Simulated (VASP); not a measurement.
A run of VASP 6.6.1 is set up as follows.

POSCAR

```
ZrRh3
1.0
    3.8213400000     -0.0327900000      0.0377900000
   -0.0327900000      4.0004900000     -0.0223000000
    0.0377900000     -0.0223000000      3.9274400000
Zr Rh
1 3
Direct
    0.9778600000      0.0337800000      0.9812100000
    0.9786493435      0.4925400268      0.4999830052
    0.5037200000      0.9996000000      0.5199400000
    0.5150500000      0.5326800000      0.9447800000
```

The input INCAR.step1:

```
SYSTEM = ZrRh3
  PREC = Accurate
  ENCUT = 520
  ISMEAR = -1
  SIGMA = 0.15
  LREAL = .FALSE.
  LASPH = .TRUE.
  NELM = 60
  NBANDS = 36
  GGA = PE
  ALGO = Normal
  EDIFF = 1E-4
  LWAVE = .TRUE.
  LCHARG = .FALSE.
```

Contents of INCAR.step2:

```
SYSTEM = ZrRh3
  PREC = Accurate
  ENCUT = 520
  EDIFF = 1E-7
  ISMEAR = -1
  SIGMA = 0.15
  LREAL = .FALSE.
  LASPH = .TRUE.
  NELM = 60
  ALGO = Normal
  ISIF = 2
  LWAVE = .FALSE.
  LCHARG = .TRUE.
  METAGGA = R2SCAN
  LMIXTAU = .TRUE.
  LELF = .TRUE.
  LVHAR = .TRUE.
  NBANDS = 36
  ISTART = 1
```

File KPOINTS:

```
Automatic mesh
0
G
  4 4 4
  0 0 0
```

Potentials or basis: VASP PAW PBE potentials, release 64 (Zr_sv, Rh_pv).

The run is started by

```bash
$ cat potpaw_PBE.64/Zr_sv/POTCAR potpaw_PBE.64/Rh_pv/POTCAR > POTCAR
$ cp INCAR.step1 INCAR
$ mpirun -np 1 vasp_std > vasp.out
$ cp INCAR.step2 INCAR
$ mpirun -np 1 vasp_std > vasp.out
```

Q: What does it give for the largest force?

A: 3.562 eV/Å.

Q: Estimate the pressure.

A: 11.4 GPa.

Stress tensor (GPa, compression positive):
```
14.49  2.77 -5.84
 2.77  8.41 -2.73
-5.84 -2.73 11.27
```

Caveat: the k points lie up to 0.41 Å⁻¹ apart; the PAW data sets were made with another functional, which shifts forces and pressure a little.

Cost: the r2SCAN single point behind this (4 atoms in its input) took 2.1 min (wall time) on one MPI rank of Intel Xeon 6975P-C (Granite Rapids). The host was shared with other jobs.
